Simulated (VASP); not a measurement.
A run of VASP 6.6.1 is set up as follows.

Contents of INCAR:

```
PREC = Accurate ; ENCUT = 700
EDIFF = 1E-6 ; ISMEAR = 0
SIGMA = 0.01 ; LREAL = F
LASPH = T ; NELM = 200
ALGO = Normal ; ISIF = 2
LWAVE = F ; LCHARG = F
ISPIN = 2 ; MAGMOM = 1.7 -1.7 0 0
LORBIT = 11 ; LMAXMIX = 4
LDAU = T ; LDAUTYPE = 2
LDAUL = 2 -1 ; LDAUU = 5 0
LDAUJ = 0 0 ; LDAUPRINT = 1
GGA = PE ; NBANDS = 36
GGA_COMPAT = F
```

Contents of KPOINTS:

```
Automatic mesh
0
Gamma
  8 8 8
```

File POSCAR:

```
NiO
1.0
    2.0954616700      2.0954616700      4.1630766700
    4.1630766700      2.0954616700      2.0954616700
    2.0954616700      4.1630766700      2.0954616700
Ni O
2 2
Direct
    0.0000000000      0.0000000000      0.0000000000
    0.5000000000      0.5000000000      0.5000000000
    0.2500000000      0.2500000000      0.2500000000
    0.7500000000      0.7500000000      0.7500000000
```

Potentials or basis: VASP PAW PBE potentials, release 64 (Ni_sv_GW, O).

The run is started by

```sh
$ cat potpaw_PBE.64/Ni_sv_GW/POTCAR potpaw_PBE.64/O/POTCAR > POTCAR
$ mpirun -np 1 vasp_std > vasp.out
```

Predict the site moments.

Ni +1.69, -1.69; O +0.00 μB.

What does it give for the net moment?

0.00 μB per cell.

Estimate the band gap on the k mesh.

3.20 eV.

Stress tensor (GPa, compression positive):
```
11.65 -0.72 -0.72
-0.72 11.65 -0.72
-0.72 -0.72 11.65
```

Caveat: the cell stands under pressure. A k mesh can miss the band edges.

Time and hardware: the PBE+U single point behind this (4 atoms in its input) took 15 min (wall time) on one MPI rank of AMD EPYC 7R13 (Zen 3). The host was shared with other jobs.
